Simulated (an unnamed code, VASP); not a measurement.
**GaAs: VASP beside the unnamed code**

```
CELL_PARAMETERS angstrom
4.02415 0.00000 0.00000
-2.01208 3.48502 0.00000
0.00000 0.00000 18.67521
ATOMIC_POSITIONS crystal
Ga 0.33333 0.66667 0.27243
As 0.66667 0.33333 0.24096
```

Alike in both runs: task single point; functional PBE; dispersion D3(BJ); k mesh 9 × 9 × 1; occupations gaussian, width 0.05 eV; no spin polarisation.

|  | VASP | unnamed code |
| --- | --- | --- |
| version | VASP 6.6.1 | unnamed code |
| potentials or method | VASP PAW PBE potentials, release 64 (Ga_d, As), cutoff 400 eV | scalar-relativistic, plane waves, PAW |
| valence electrons in the cell | 18 | 28 |

VASP gave:

```
gap on the k mesh at the Fermi level (eV) : 1.22
least direct gap on the mesh (eV)         : 1.31
rms of the force components (eV/Å)        : 0.008
```

Estimate the unnamed code's values.

gap on the k mesh at the Fermi level (eV): 1.23; least direct gap on the mesh (eV): 1.32; rms of the force components (eV/Å): 0.000.

Atom by atom the forces differ by 0.008 eV/Å (rms over components). VASP's potentials hold 18 valence electrons a cell and the unnamed code's 28, so a difference there can come from the potentials and not from the codes.

Run times:

|  | VASP | unnamed code |
| --- | --- | --- |
| wall time | not given | 2.1 s |
| run on | 1 core | 1 thread |
| processor | Intel Xeon Platinum 8375C (Ice Lake) | AMD EPYC 9R45 (Zen 5) |
| launch command | `mpirun -np 1 vasp_std > vasp.out` | `dft run input.yaml --threads 1 --pin off --max-ram 3072MiB --backend cpu --events-out ev --progress --plain --runs-dir out` |

Each run was timed once on a shared host, so it is rough. A time includes anything else that the run computed. The unnamed code was a development build. These times show the scale of the cost.
